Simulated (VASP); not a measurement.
# TiO2 (Pbcn) in VASP: notebook

TiO2 is run at these levels: PBE; tasks: electric field gradients.

Program: VASP 6.6.1. These are calculated values, not measurements. Logs are shortened: lines on timing, memory, paths and dates and some standing lists are left out, and cuts for length are marked.

### 1 The cell of the first run

Symmetry: Pbcn, No. 60, orthorhombic system. Conventional cell: a = 4.545 Å, b = 5.520 Å, c = 4.909 Å, α = 90.00°, β = 90.00°, γ = 90.00°. Within 2.5 Å of Ti (site symmetry 2) lie 6 O at 1.88 to 2.09 Å. O (site symmetry 1) has 3 Ti at 1.88 to 2.09 Å and 12 O at 2.58 to 2.97 Å within 3.0 Å.

### 2 Electric field gradients, PBE

File INCAR:

```
SYSTEM = TiO2
PREC = Accurate
ENCUT = 520
EDIFF = 1E-8
ISMEAR = -1
SIGMA = 0.025
LREAL = .FALSE.
LASPH = .TRUE.
NELM = 60
ALGO = Normal
ISIF = 2
LWAVE = .FALSE.
LCHARG = .FALSE.
GGA = PE
LEFG = .TRUE.
NBANDS = 60
```

File KPOINTS:

```
regular mesh
0
G
  5 4 4
  0 0 0
```

File POSCAR:

```
TiO2
1.0
    4.5453495500      0.0000000000      0.0000000000
    0.0000000000      5.5196194400      0.0000000000
    0.0000000000      0.0000000000      4.9091968600
Ti O
4 8
Direct
    0.5000000000      0.6729909300      0.7500000000
    0.0000000000      0.8270090700      0.2500000000
    0.5000000000      0.3270090700      0.2500000000
    0.0000000000      0.1729909300      0.7500000000
    0.7285493800      0.6182753600      0.0813509200
    0.2285493800      0.8817246400      0.9186490800
    0.7714506200      0.8817246400      0.5813509200
    0.2714506200      0.6182753600      0.4186490800
    0.7285493800      0.3817246400      0.5813509200
    0.2285493800      0.1182753600      0.4186490800
    0.7714506200      0.1182753600      0.0813509200
    0.2714506200      0.3817246400      0.9186490800
```

Potentials or basis: VASP PAW PBE potentials, release 64 (Ti_sv, O).

Started as:

```console
$ cat potpaw_PBE.64/Ti_sv/POTCAR potpaw_PBE.64/O/POTCAR > POTCAR
$ mpirun -np 1 vasp_std > vasp.out
```

OUTCAR:

```text
SYSTEM = TiO2
   PREC = Accurate
   ENCUT = 520
   EDIFF = 1E-8
   ISMEAR = -1
   LREAL = .FALSE.
   LASPH = .TRUE.
   NELM = 60
   ISIF = 2
   GGA = PE

 ion  position               nearest neighbor table
   1  0.500  0.673  0.750-   6 1.88   7 1.88   5 1.95   8 1.95   9 2.09  12 2.09
   2  0.000  0.827  0.250-   5 1.88   8 1.88   7 1.95   6 1.95  10 2.09  11 2.09
   3  0.500  0.327  0.250-  10 1.88  11 1.88   9 1.95  12 1.95   5 2.09   8 2.09
   4  0.000  0.173  0.750-   9 1.88  12 1.88  11 1.95  10 1.95   6 2.09   7 2.09
   5  0.729  0.618  0.081-   2 1.88   1 1.95   3 2.09
   6  0.229  0.882  0.919-   1 1.88   2 1.95   4 2.09
   7  0.771  0.882  0.581-   1 1.88   2 1.95   4 2.09
   8  0.271  0.618  0.419-   2 1.88   1 1.95   3 2.09
   9  0.729  0.382  0.581-   4 1.88   3 1.95   1 2.09
  10  0.229  0.118  0.419-   3 1.88   4 1.95   2 2.09
  11  0.771  0.118  0.081-   3 1.88   4 1.95   2 2.09
  12  0.271  0.382  0.919-   4 1.88   3 1.95   1 2.09

  LATTYP: Found a simple orthorhombic cell.
 ALAT       =     4.5453495500
 B/A-ratio  =     1.0800482572
 C/A-ratio  =     1.2143443269

  Lattice vectors:

 A1 = (  -4.5453495500,   0.0000000000,   0.0000000000)
 A2 = (   0.0000000000,   0.0000000000,   4.9091968600)
 A3 = (   0.0000000000,   5.5196194400,   0.0000000000)

Analysis of symmetry for initial positions (statically):
=====================================================================
 Subroutine PRICEL returns:
 Original cell was already a primitive cell.

 Routine SETGRP: Setting up the symmetry group for a
 simple orthorhombic supercell.

 Subroutine GETGRP returns: Found  8 space group operations
 (whereof  2 operations were pure point group operations)
 out of a pool of  8 trial point group operations.

The static configuration has the point symmetry S_2 .
 The point group associated with its full space group is D_2h.

Analysis of symmetry for dynamics (positions and initial velocities):
=====================================================================
 Subroutine PRICEL returns:
 Original cell was already a primitive cell.

 Routine SETGRP: Setting up the symmetry group for a
 simple orthorhombic supercell.

 Subroutine GETGRP returns: Found  8 space group operations
 (whereof  2 operations were pure point group operations)
 out of a pool of  8 trial point group operations.

The dynamic configuration has the point symmetry S_2 .
 The point group associated with its full space group is D_2h.

 Subroutine INISYM returns: Found  8 space group operations
 (whereof  2 operations are pure point group operations),
 and found     1 'primitive' translations

----------------------------------------------------------------------------------------

                                     Primitive cell

  volume of cell :     123.1649

  direct lattice vectors                    reciprocal lattice vectors
     4.545349550  0.000000000  0.000000000     0.220005082  0.000000000  0.000000000
     0.000000000  5.519619440  0.000000000     0.000000000  0.181171911  0.000000000
     0.000000000  0.000000000  4.909196860     0.000000000  0.000000000  0.203699307

  length of vectors
     4.545349550  5.519619440  4.909196860     0.220005082  0.181171911  0.203699307

  position of ions in fractional coordinates (direct lattice)
     0.500000000  0.672990930  0.750000000
     0.000000000  0.827009070  0.250000000
     0.500000000  0.327009070  0.250000000
     0.000000000  0.172990930  0.750000000
     0.728549380  0.618275360  0.081350920
     0.228549380  0.881724640  0.918649080
     0.771450620  0.881724640  0.581350920
     0.271450620  0.618275360  0.418649080
     0.728549380  0.381724640  0.581350920
     0.228549380  0.118275360  0.418649080
     0.771450620  0.118275360  0.081350920
     0.271450620  0.381724640  0.918649080

  ion indices of the primitive-cell ions
   primitive index   ion index
                 1           1
                 2           2
[... 105 lines left out ...]
  Thomas-Fermi vector in A             =   2.617311
   LORBIT       =      0    0 simple, 1 ext, 2 COOP (PROOUT), +10 PAW based schemes
   GGA     = PE    functional components
   LHFCALC =     F    Hartree Fock is set to
   AEXX    =    0.0000 exact exchange contribution
   IVDW    =     0    specifies the selected vdW correction
   LEPSILON=     F    determine dielectric tensor
   LRPA    =     F    only Hartree local field effects (RPA)
 non-spin polarized calculation
  energy-cutoff  :      520.00
  volume of cell :      123.16
 maximum number of plane-waves:      3334
 NGX is ok and might be reduce to    36

 number of electron      96.0000013 magnetization

 Free energy of the ion-electron system (eV)
  ---------------------------------------------------
  ext. energy  EPLUGINS =         0.00000000
  ---------------------------------------------------
  free energy    TOTEN  =      -107.36084060 eV

  energy without entropy =     -107.36084060  energy(sigma->0) =     -107.36084060

 E-fermi :   5.2285     XC(G=0): -11.5228

 val. band max:        4.6431389989   @ k =   0.0000   0.0000   0.0000
 cond. band min:       7.2401427094   @ k =   0.0000   0.0000   0.5000
 fundamental gap:      2.5970037105
 Fermi energy:         5.2284812863

 k-point     1 :       0.0000    0.0000    0.0000
  band No.  band energies     occupation
      1     -51.8051      2.00000
      2     -51.7832      2.00000
      3     -51.7752      2.00000
      4     -51.7696      2.00000
      5     -28.2419      2.00000
      6     -28.1646      2.00000
[... 1501 lines left out ...]
     59       8.7819      0.00000
     60       8.7819      0.00000

 [... further k-points ...]

------------------------ aborting loop because EDIFF is reached ----------------------------------------

  FORCE on cell =-STRESS in cart. coord.  units (eV):
  Direction    XX          YY          ZZ          XY          YZ          ZX
  --------------------------------------------------------------------------------------
  -------------------------------------------------------------------------------------
  Total        3.7081258      3.6757852      3.6809094      0.0000000      0.0000000     -0.0000000
  in kB       48.2367648     47.8160660     47.8827231      0.0000000      0.0000000     -0.0000000
  external PRESSURE =      47.9785180 kB  Pullay stress =       0.0000000 kB

 VOLUME and BASIS-vectors are now :
 -----------------------------------------------------------------------------
  energy-cutoff  :      520.00
  volume of cell :      123.16
      direct lattice vectors                 reciprocal lattice vectors
     4.545349550  0.000000000  0.000000000     0.220005082  0.000000000  0.000000000
     0.000000000  5.519619440  0.000000000     0.000000000  0.181171911  0.000000000
     0.000000000  0.000000000  4.909196860     0.000000000  0.000000000  0.203699307

 POSITION                                       TOTAL-FORCE (eV/Angst)
 -----------------------------------------------------------------------------------
      2.27267      3.71465      3.68190        -0.000000      0.086022      0.000000
      0.00000      4.56478      1.22730        -0.000000     -0.086022      0.000000
      2.27267      1.80497      1.22730        -0.000000     -0.086022      0.000000
      0.00000      0.95484      3.68190        -0.000000      0.086022      0.000000
      3.31151      3.41264      0.39937         0.044603      0.011469      0.005777
      1.03884      4.86678      4.50983         0.044603     -0.011469     -0.005777
      3.50651      4.86678      2.85397        -0.044603     -0.011469      0.005777
      1.23384      3.41264      2.05523        -0.044603      0.011469     -0.005777
      3.31151      2.10697      2.85397         0.044603     -0.011469      0.005777
      1.03884      0.65283      2.05523         0.044603      0.011469     -0.005777
      3.50651      0.65283      0.39937        -0.044603      0.011469      0.005777
      1.23384      2.10697      4.50983        -0.044603     -0.011469     -0.005777
 -----------------------------------------------------------------------------------
    total drift:                                0.000000      0.000000      0.000000

  FREE ENERGIE OF THE ION-ELECTRON SYSTEM (eV)
  ---------------------------------------------------
  free  energy   TOTEN  =      -107.3608405973 eV

  energy  without entropy=     -107.3608405973  energy(sigma->0) =     -107.36084060

 Electric field gradients (V/A^2)
---------------------------------------------------------------------
 ion       V_xx      V_yy      V_zz      V_xy      V_xz      V_yz
---------------------------------------------------------------------
   1     -13.712    25.767   -12.055     0.000     3.423    -0.000
   2     -13.712    25.767   -12.055    -0.000    -3.423    -0.000
   3     -13.712    25.767   -12.055    -0.000     3.423     0.000
   4     -13.712    25.767   -12.055     0.000    -3.423     0.000
   5      -5.071     0.797     4.274    22.114     7.052    -2.157
   6      -5.071     0.797     4.274   -22.114    -7.052    -2.157
   7      -5.071     0.797     4.274    22.114    -7.052     2.157
   8      -5.071     0.797     4.274   -22.114     7.052     2.157
   9      -5.071     0.797     4.274   -22.114     7.052     2.157
  10      -5.071     0.797     4.274    22.114    -7.052     2.157
  11      -5.071     0.797     4.274   -22.114    -7.052    -2.157
  12      -5.071     0.797     4.274    22.114     7.052    -2.157
---------------------------------------------------------------------

 Electric field gradients after diagonalization (V/A^2)
 (convention: |V_zz| > |V_xx| > |V_yy|)
----------------------------------------------------------------------
 ion       V_xx      V_yy      V_zz     asymmetry (V_yy - V_xx)/ V_zz
----------------------------------------------------------------------
   1     -16.405    -9.362    25.767       0.273
   2     -16.405    -9.362    25.767       0.273
   3     -16.405    -9.362    25.767       0.273
   4     -16.405    -9.362    25.767       0.273
   5      20.761     5.189   -25.951       0.600
   6      20.761     5.189   -25.951       0.600
   7      20.761     5.189   -25.951       0.600
   8      20.761     5.189   -25.951       0.600
   9      20.761     5.189   -25.951       0.600
  10      20.761     5.189   -25.951       0.600
  11      20.761     5.189   -25.951       0.600
  12      20.761     5.189   -25.951       0.600
----------------------------------------------------------------------

           NMR quadrupolar parameters

 Cq : quadrupolar parameter    Cq=e*Q*V_zz/h
 eta: asymmetry parameters     (V_yy - V_xx)/ V_zz
 Q  : nuclear electric quadrupole moment in mb (millibarn)
----------------------------------------------------------------------
 ion       Cq(MHz)       eta       Q (mb)
----------------------------------------------------------------------
   1       0.062       0.273       1.000
   2       0.062       0.273       1.000
   3       0.062       0.273       1.000
   4       0.062       0.273       1.000
   5      -0.063       0.600       1.000
   6      -0.063       0.600       1.000
   7      -0.063       0.600       1.000
   8      -0.063       0.600       1.000
   9      -0.063       0.600       1.000
  10      -0.063       0.600       1.000
  11      -0.063       0.600       1.000
  12      -0.063       0.600       1.000
----------------------------------------------------------------------
```

Run time: 3.6 min. Hardware: 1 thread of AMD EPYC 7R13 (Zen 3), shared host; peak memory 0.27 GiB.

What came out:

| Quantity | Value |
| --- | --- |
| Free energy | -107.3608 eV |
| Pressure | 4.8 GPa |
| Largest force | 0.086 eV/Å |
| Band gap on the k mesh | 2.60 eV (least direct gap 2.65 eV) |
| Largest electric field gradient by atom | Ti +25.8; O -26.0 V/Å² |

Forces on the atoms (eV/Å):
```
Ti   0.000  0.086  0.000
Ti   0.000 -0.086  0.000
Ti   0.000 -0.086  0.000
Ti   0.000  0.086  0.000
O    0.045  0.011  0.006
O    0.045 -0.011 -0.006
O   -0.045 -0.011  0.006
O   -0.045  0.011 -0.006
O    0.045 -0.011  0.006
O    0.045  0.011 -0.006
O   -0.045  0.011  0.006
O   -0.045 -0.011 -0.006
```

Levels at points of the mesh, in eV from the valence-band top:
```csv
k point,band 44,band 45,band 46,band 47,band 48,band 49,band 50,band 51,band 52,band 53
"(0.00, 0.00, 0.00)",-0.55,-0.53,-0.43,-0.03,0.00,2.65,2.66,2.79,2.81,2.82
"(0.00, 0.50, 0.00)",-1.32,-1.21,-1.21,-0.15,-0.15,2.77,2.77,3.19,3.19,3.28
"(0.00, 0.00, 0.50)",-1.05,-0.45,-0.45,-0.31,-0.31,2.60,2.60,3.01,3.01,3.50
"(0.00, 0.50, 0.50)",-1.70,-0.45,-0.45,-0.45,-0.45,2.89,2.89,2.89,2.89,3.67
```

Electric field gradients, principal values (V/Å²):
```csv
atom,least,middle,greatest (by size)
1 Ti,-9.362,-16.405,25.767
2 Ti,-9.362,-16.405,25.767
3 Ti,-9.362,-16.405,25.767
4 Ti,-9.362,-16.405,25.767
5 O,5.189,20.761,-25.951
6 O,5.189,20.761,-25.951
7 O,5.189,20.761,-25.951
8 O,5.189,20.761,-25.951
9 O,5.189,20.761,-25.951
10 O,5.189,20.761,-25.951
11 O,5.189,20.761,-25.951
12 O,5.189,20.761,-25.951
```

Caveat: the cell stands under pressure; without QUAD_EFG the Cq values of the log hold for a quadrupole moment of 1 mb, not for the nuclei.

(Part 1 of 2 ends here.)
